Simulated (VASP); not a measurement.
Input of a VASP 6.6.1 run:

POSCAR

```
Sb
1.0
    2.1542000000      1.2437279499      3.7580000000
   -2.1542000000      1.2437279499      3.7580000000
    0.0000000000     -2.4874558998      3.7580000000
Sb
2
Direct
    0.7665100000      0.7665100000      0.7665100000
    0.2334900000      0.2334900000      0.2334900000
```

The input INCAR.step1:

```
PREC = Accurate
ENCUT = 500
EDIFF = 1E-5
ISMEAR = -1
SIGMA = 0.05
LREAL = F
LASPH = T
NELM = 120
ALGO = Normal
LWAVE = T
LCHARG = F
GGA = PE
NBANDS = 12
GGA_COMPAT = F
IBRION = 2
ISIF = 3
EDIFFG = -0.005
NELMIN = 4
NSW = 100
KPAR = 8
```

INCAR.step2

```
PREC = Accurate
ENCUT = 500
EDIFF = 1E-7
ISMEAR = -1
SIGMA = 0.05
LREAL = F
LASPH = T
NELM = 120
ALGO = Normal
ISIF = 3
LWAVE = F
LCHARG = F
GGA = PS
LHFCALC = T
AEXX = 0.25
PRECFOCK = Normal
IBRION = 2
NSW = 60
EDIFFG = -0.01
ISTART = 1
GGA_COMPAT = F
NELMIN = 4
KPAR = 8
```

Contents of KPOINTS:

```
Automatic mesh
0
Gamma
  4 4 4
```

Potentials or basis: VASP PAW PBE potentials, release 64 (Sb).

Command:

```bash
$ cat potpaw_PBE.64/Sb/POTCAR > POTCAR
$ cp INCAR.step1 INCAR
$ mpirun -np 8 vasp_std > vasp.out
$ cp INCAR.step2 INCAR
$ mpirun -np 8 vasp_std > vasp.out
```

(1) What does it give for the space group after relaxing (to 0.1 Å)?

(2) Predict the band gap on the k mesh.

(3) Estimate the relaxed cell.

## Answers

(1) R-3m (No. 166).

(2) 0.94 eV.

(3) a = 4.463 Å, b = 4.463 Å, c = 4.463 Å, α = 57.50°, β = 57.50°, γ = 57.50°.

Caveat: the k points lie up to 0.45 Å⁻¹ apart in the final cell; spin-orbit coupling is left out, which moves the levels of the heavy elements.

The VASP run behind this (2 atoms in its input) needed 9.2 min of wall time on 8 MPI ranks of Intel Xeon 6975P-C (Granite Rapids). The host was shared with other jobs, which can slow a run.
